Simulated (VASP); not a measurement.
# Zn (P6_3/mmc) in VASP: a series of runs

Zn is run at these levels: PBE; tasks: single point.

Everything below comes from runs of VASP 6.6.1. Logs are shortened: lines on timing, memory, paths and dates and some standing lists are left out, and cuts for length are marked.

### 1 The cell of the first run

The structure is hexagonal, space group P6_3/mmc (No. 194). The conventional cell has a = 2.658 Å, b = 2.658 Å, c = 9.940 Å, α = 90.00°, β = 90.00°, γ = 120.00°. Within 3.5 Å of Zn (site symmetry -3m) lie 12 Zn at 2.66 to 2.92 Å. Within 3.5 Å of Zn (site symmetry -6m2) lie 12 Zn at 2.66 to 2.92 Å.

### 2 Single point, PBE

File INCAR:

```
PREC = Accurate
ENCUT = 520
EDIFF = 1E-6
ISMEAR = -1
SIGMA = 0.1
LREAL = F
LASPH = T
NELM = 100
ALGO = Normal
ISIF = 2
LWAVE = F
LCHARG = F
GGA = PE
NBANDS = 32
```

File KPOINTS:

```
Automatic mesh
0
Gamma
  13 13 4
```

File POSCAR:

```
Zn
1.0
    2.6581153434      0.0000000000      0.0000000000
   -1.3290576717      2.3019954136      0.0000000000
    0.0000000000      0.0000000000      9.9402089752
Zn
4
Direct
    1.0000000000      1.0000000000      1.0000000000
    1.0000000000      1.0000000000      0.5000000000
    0.3333333333      0.6666666667      0.2500000000
    0.6666666667      0.3333333333      0.7500000000
```

Potentials or basis: VASP PAW PBE potentials, release 64 (Zn).

Started as:

```
cat potpaw_PBE.64/Zn/POTCAR > POTCAR
mpirun -np 1 vasp_std > vasp.out
```

OUTCAR:

```text
PREC = Accurate
   ENCUT = 520
   EDIFF = 1E-6
   ISMEAR = -1
   LREAL = F
   LASPH = T
   NELM = 100
   ISIF = 2
   GGA = PE

 ion  position               nearest neighbor table
   1  0.000  0.000  0.000-   3 2.92   4 2.92   4 2.92   3 2.92   4 2.92   3 2.92
   2  0.000  0.000  0.500-   3 2.92   4 2.92   4 2.92   3 2.92   4 2.92   3 2.92
   3  0.333  0.667  0.250-   1 2.92   2 2.92   1 2.92   2 2.92   1 2.92   2 2.92
   4  0.667  0.333  0.750-   1 2.92   2 2.92   1 2.92   2 2.92   1 2.92   2 2.92

  LATTYP: Found a hexagonal cell.
 ALAT       =     2.6581153434
 C/A-ratio  =     3.7395702184

  Lattice vectors:

 A1 = (   2.6581153434,   0.0000000000,   0.0000000000)
 A2 = (  -1.3290576717,   2.3019954136,   0.0000000000)
 A3 = (   0.0000000000,   0.0000000000,   9.9402089752)

Analysis of symmetry for initial positions (statically):
=====================================================================
 Subroutine PRICEL returns:
 Original cell was already a primitive cell.

 Routine SETGRP: Setting up the symmetry group for a
 hexagonal supercell.

 Subroutine GETGRP returns: Found 24 space group operations
 (whereof 12 operations were pure point group operations)
 out of a pool of 24 trial point group operations.

The static configuration has the point symmetry D_3d.
 The point group associated with its full space group is D_6h.

Analysis of symmetry for dynamics (positions and initial velocities):
=====================================================================
 Subroutine PRICEL returns:
 Original cell was already a primitive cell.

 Routine SETGRP: Setting up the symmetry group for a
 hexagonal supercell.

 Subroutine GETGRP returns: Found 24 space group operations
 (whereof 12 operations were pure point group operations)
 out of a pool of 24 trial point group operations.

The dynamic configuration has the point symmetry D_3d.
 The point group associated with its full space group is D_6h.

 Subroutine INISYM returns: Found 24 space group operations
 (whereof 12 operations are pure point group operations),
 and found     1 'primitive' translations

----------------------------------------------------------------------------------------

                                     Primitive cell

  volume of cell :      60.8238

[... 82 lines left out ...]
 SYSTEM =  unknown system
   PREC   = accura    normal or accurate (medium, high low for compatibility)
   ISTART =      0    job   : 0-new  1-cont  2-samecut
   ICHARG =      2    charge: 1-file 2-atom 10-const
   ISPIN  =      1    spin polarized calculation?
   LNONCOLLINEAR =      F non collinear calculations
   LSORBIT =      F    spin-orbit coupling
   LASPH  =      T    aspherical Exc in radial PAW
   ENCUT  =  520.0 eV  38.22 Ry    6.18 a.u.   4.94  4.94 18.48*2*pi/ulx,y,z
   NELM   =    100;   NELMIN=  2; NELMDL= -5     # of ELM steps
   EDIFF  = 0.1E-05   stopping-criterion for ELM
   LREAL  =      F    real-space projection
[... 7 lines left out ...]
   TEBEG  =    0.0;   TEEND  =   0.0 temperature during run
   PSTRESS=    0.0 pullay stress
   NELECT =      48.0000    total number of electrons
   NUPDOWN=      -1.0000    fix difference up-down
   EMIN   =  10.00;   EMAX   =-10.00  energy-range for DOS
   EFERMI =   0.00;   METHOD = LEGACY
   ISMEAR =    -1;   SIGMA  =   0.10  broadening in eV -4-tet -1-fermi 0-gaus
   EFERMI_NEDOS =   21; number of points for ismear=-14 and -15
   IALGO  =     38    algorithm
   IMIX   =      4    mixing-type and parameters
     AMIX     =   0.40;   BMIX     =  1.00
     AMIX_MAG =   1.60;   BMIX_MAG =  1.00
  volume/ion in A,a.u.               =      15.21       102.61
  Fermi-wavevector in a.u.,A,eV,Ry     =   1.512855  2.858881 31.140067  2.288730
  Thomas-Fermi vector in A             =   2.622724
   LORBIT       =      0    0 simple, 1 ext, 2 COOP (PROOUT), +10 PAW based schemes
   GGA     = PE    functional components
   LHFCALC =     F    Hartree Fock is set to
   AEXX    =    0.0000 exact exchange contribution
   IVDW    =     0    specifies the selected vdW correction
   LEPSILON=     F    determine dielectric tensor
   LRPA    =     F    only Hartree local field effects (RPA)
 non-spin polarized calculation
  energy-cutoff  :      520.00
  volume of cell :       60.82
 maximum number of plane-waves:      1671
 NGX is ok and might be reduce to    20

 number of electron      48.0000019 magnetization

 Free energy of the ion-electron system (eV)
  ---------------------------------------------------
  ext. energy  EPLUGINS =         0.00000000
  ---------------------------------------------------
  free energy    TOTEN  =        -4.43023884 eV

  energy without entropy =       -4.40466698  energy(sigma->0) =       -4.41745291

 E-fermi :   3.0708     XC(G=0): -11.5510

 val. band max:        3.0668612176   @ k =   0.3846   0.0769   0.0000
 cond. band min:       3.1229283057   @ k =   0.3077   0.2308   0.5000
 fundamental gap:      0.0560670881
 Fermi energy:         3.0707676138

 k-point     1 :       0.0000    0.0000    0.0000
  band No.  band energies     occupation
      1      -7.2914      2.00000
      2      -6.0403      2.00000
      3      -6.0375      2.00000
      4      -5.5100      2.00000
      5      -4.8122      2.00000
      6      -4.5793      2.00000
[... 829 lines left out ...]
     31      16.7382      0.00000
     32      17.5791      0.00000

 [... further k-points ...]

------------------------ aborting loop because EDIFF is reached ----------------------------------------

  FORCE on cell =-STRESS in cart. coord.  units (eV):
  Direction    XX          YY          ZZ          XY          YZ          ZX
  --------------------------------------------------------------------------------------
  -------------------------------------------------------------------------------------
  Total        0.1511099      0.1511099      0.0709321      0.0000000     -0.0000000      0.0000000
  in kB        3.9804266      3.9804266      1.8684422      0.0000000     -0.0000000      0.0000000
  external PRESSURE =       3.2764318 kB  Pullay stress =       0.0000000 kB

 VOLUME and BASIS-vectors are now :
 -----------------------------------------------------------------------------
  energy-cutoff  :      520.00
  volume of cell :       60.82
      direct lattice vectors                 reciprocal lattice vectors
     2.658115343  0.000000000  0.000000000     0.376206398  0.217202865  0.000000000
    -1.329057672  2.301995414  0.000000000     0.000000000  0.434405731  0.000000000
     0.000000000  0.000000000  9.940208975     0.000000000  0.000000000  0.100601507

 POSITION                                       TOTAL-FORCE (eV/Angst)
 -----------------------------------------------------------------------------------
      0.00000      0.00000      0.00000        -0.000000      0.000000     -0.000000
      0.00000      0.00000      4.97010         0.000000      0.000000     -0.000000
     -0.00000      1.53466      2.48505         0.000000     -0.000000      0.000000
      1.32906      0.76733      7.45516        -0.000000      0.000000      0.000000
 -----------------------------------------------------------------------------------
    total drift:                                0.000000     -0.000000     -0.000000

  FREE ENERGIE OF THE ION-ELECTRON SYSTEM (eV)
  ---------------------------------------------------
  free  energy   TOTEN  =        -4.4302388365 eV

  energy  without entropy=       -4.4046669805  energy(sigma->0) =       -4.41745291
```

OSZICAR:

```text
N       E                     dE             d eps       ncg     rms          rms(c)
DAV:   1     0.292674006990E+03    0.29267E+03   -0.23630E+04  4136   0.239E+03
DAV:   2     0.137460022543E+02   -0.27893E+03   -0.26519E+03  4032   0.401E+02
DAV:   3    -0.462410951097E+01   -0.18370E+02   -0.18212E+02  4648   0.113E+02
DAV:   4    -0.484818213923E+01   -0.22407E+00   -0.22402E+00  4408   0.137E+01
DAV:   5    -0.484856984303E+01   -0.38770E-03   -0.38770E-03  4736   0.497E-01    0.563E+00
DAV:   6    -0.445554972080E+01    0.39302E+00   -0.18573E+00  4680   0.220E+01    0.424E+00
DAV:   7    -0.443926852259E+01    0.16281E-01   -0.64431E-02  4568   0.340E+00    0.228E+00
DAV:   8    -0.443026582004E+01    0.90027E-02   -0.49536E-03  5376   0.166E+00    0.108E-01
DAV:   9    -0.443021166504E+01    0.54155E-04   -0.96024E-04  5272   0.960E-01    0.471E-02
DAV:  10    -0.443024017122E+01   -0.28506E-04   -0.29748E-04  4920   0.297E-01    0.248E-02
DAV:  11    -0.443023895620E+01    0.12150E-05   -0.11221E-04  4568   0.302E-01    0.940E-03
DAV:  12    -0.443023891344E+01    0.42763E-07   -0.10511E-05  4560   0.860E-02    0.248E-03
DAV:  13    -0.443023883650E+01    0.76939E-07   -0.24684E-06  3416   0.356E-02
   1 F= -.44302388E+01 E0= -.44174529E+01  d E =-.255719E-01
```

It took 2.4 min on 1 thread of AMD EPYC 9755, shared host; peak memory 0.18 GiB.

Results:

- Free energy: -4.4302 eV
- Pressure: 0.3 GPa
- Band gap on the k mesh: zero (bands 24 and 25 overlap by 4.26 eV)

Stress tensor (GPa, compression positive):
```
0.40 0.00 0.00
0.00 0.40 0.00
0.00 0.00 0.19
```

Levels at points of the mesh, in eV from the Fermi level:
```
           k point  band 20  band 21  band 22  band 23  band 24  band 25  band 26  band 27  band 28  band 29
(0.00, 0.00, 0.00)    -7.15    -7.15    -7.05    -7.05    -3.62    -3.08     4.50     4.50    13.42    17.12
(0.00, 0.00, 0.50)    -7.08    -7.08    -7.08    -6.09    -6.09     0.22     0.22     9.36     9.36    17.99
```

[end of part 1 of 2]

The gap in the log of VASP goes by the Fermi energy; the results here count the filled bands.